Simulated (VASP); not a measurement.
## Rb4NCl: single point with PBE

Rb4NCl:

```xyz
6
Lattice="6.7688 0.0000 0.0000 0.0000 6.7688 0.0000 0.0000 0.0000 6.7688" Properties=species:S:1:pos:R:3 pbc="T T T"
Rb    1.6922    1.6922    1.6922
Rb    5.0766    5.0766    1.6922
Rb    5.0766    1.6922    5.0766
Rb    1.6922    5.0766    5.0766
N     3.3844    3.3844    3.3844
Cl    0.0000    0.0000    0.0000
```

| Item | Value |
| --- | --- |
| Program | VASP 6.6.1 |
| Task | single point |
| Functional | PBE |
| Potentials or basis | VASP PAW PBE potentials, release 64 (Rb_sv, N, Cl) |
| Cutoff | 520 eV |
| k mesh | 4 × 4 × 4 |
| Occupations | gaussian, width 0.1 eV |
| Spin | collinear spin, ferromagnetic start |
| Starting moments | [0.0, 0.0, 0.0, 0.0, 1.0, 0.0] μB |

```yaml
Pressure: 1.0 GPa
Net_moment: 0.76 μB per cell
Site_moments: Rb -0.00; N +0.76; Cl -0.01 μB
Valence_electrons_inside_the_program's_atomic_spheres: Rb 7.32; N 3.40; Cl 5.19
```

Levels at points of the mesh, in eV from the Fermi level:
Spin up:
```csv
k point,band 21,band 22,band 23,band 24,band 25,band 26,band 27,band 28
"(0.00, 0.00, 0.00)",-4.64,-1.12,-1.12,-1.12,-0.94,1.92,1.92,1.92
"(0.50, 0.00, 0.00)",-4.62,-1.32,-1.15,-1.15,0.23,0.27,1.98,2.45
"(0.50, 0.50, 0.00)",-4.60,-1.19,-1.19,-1.14,0.94,0.94,0.96,1.19
"(0.50, 0.50, 0.50)",-4.63,-1.18,-1.18,-1.18,1.05,1.05,1.05,2.06
```
Spin down:
| k point | band 22 | band 23 | band 24 | band 25 | band 26 | band 27 |
| --- | --- | --- | --- | --- | --- | --- |
| (0.00, 0.00, 0.00) | -1.10 | 0.00 | 0.00 | 0.00 | 1.92 | 1.92 |
| (0.50, 0.00, 0.00) | -0.66 | -0.01 | -0.01 | 0.03 | 0.70 | 1.92 |
| (0.50, 0.50, 0.00) | -0.25 | -0.25 | 0.05 | 0.86 | 0.95 | 1.06 |
| (0.50, 0.50, 0.50) | -0.18 | -0.18 | -0.18 | 1.01 | 1.01 | 1.01 |

Run time: 3.8 min on 1 thread of AMD EPYC 9R45 96-Core Processor (Zen 5), on a shared host, peak memory 0.48 GiB.
